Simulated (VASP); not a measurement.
Wanted: the native input for a VASP 6.6.1 run.

```yaml
Task: single point
Functional: PBEsol
Potentials_or_basis: VASP PAW PBE potentials, release 64 (Bi_d, Te)
Cutoff: 500 eV
k_mesh: 12 × 12 × 12
Occupations: gaussian, width 0.15 eV
Spin: no spin polarisation
Dipole_correction: no
Second_try: timeout
Further_INCAR_settings: ALGO = Normal; EDIFF = 1e-06; NBANDS = 32
```

The structure of Bi2Te3 lies in POSCAR:

```
Bi2Te3
1.0
    2.2085012539      1.2750787934      9.9466700000
   -2.2085012539      1.2750787934      9.9466700000
    0.0000000000     -2.5501575869      9.9466700000
Bi Te
2 3
Direct
    0.8120000000      0.8120000000      0.8120000000
    0.4020000000      0.4020000000      0.4020000000
    0.6110000000      0.6110000000      0.6110000000
    0.2000000000      0.2000000000      0.2000000000
    0.0000000000      0.0000000000      0.0000000000
```

The input as run:

INCAR

```
SYSTEM = Bi2Te3
PREC = Accurate ; ENCUT = 500
EDIFF = 1E-6 ; ISMEAR = 0
SIGMA = 0.15 ; LREAL = .False.
LASPH = .True. ; NELM = 120
ALGO = Normal ; ISIF = 2
LWAVE = .False. ; LCHARG = .False.
GGA = PS ; NBANDS = 32
GGA_COMPAT = .False. ; KPAR = 8
```

KPOINTS

```
Automatic mesh
0
Gamma
  12 12 12
  0 0 0
```

Potentials or basis: VASP PAW PBE potentials, release 64 (Bi_d, Te).

Launch:

```bash
$ cat potpaw_PBE.64/Bi_d/POTCAR potpaw_PBE.64/Te/POTCAR > POTCAR
$ mpirun -np 8 vasp_std > vasp.out
```

It gave:

```
Pressure               : -0.8 GPa
Largest force          : 1.176 eV/Å
Band gap on the k mesh : zero (bands 24 and 25 overlap by 0.12 eV)
```

Caveat: the PAW data sets were made with another functional, which shifts forces and pressure a little; spin-orbit coupling is left out, which moves the levels of the heavy elements.

Wall time 10 min on 8 MPI ranks on AMD EPYC 7R13 Processor (Zen 3), on a shared host, peak memory 1.5 GiB a rank.
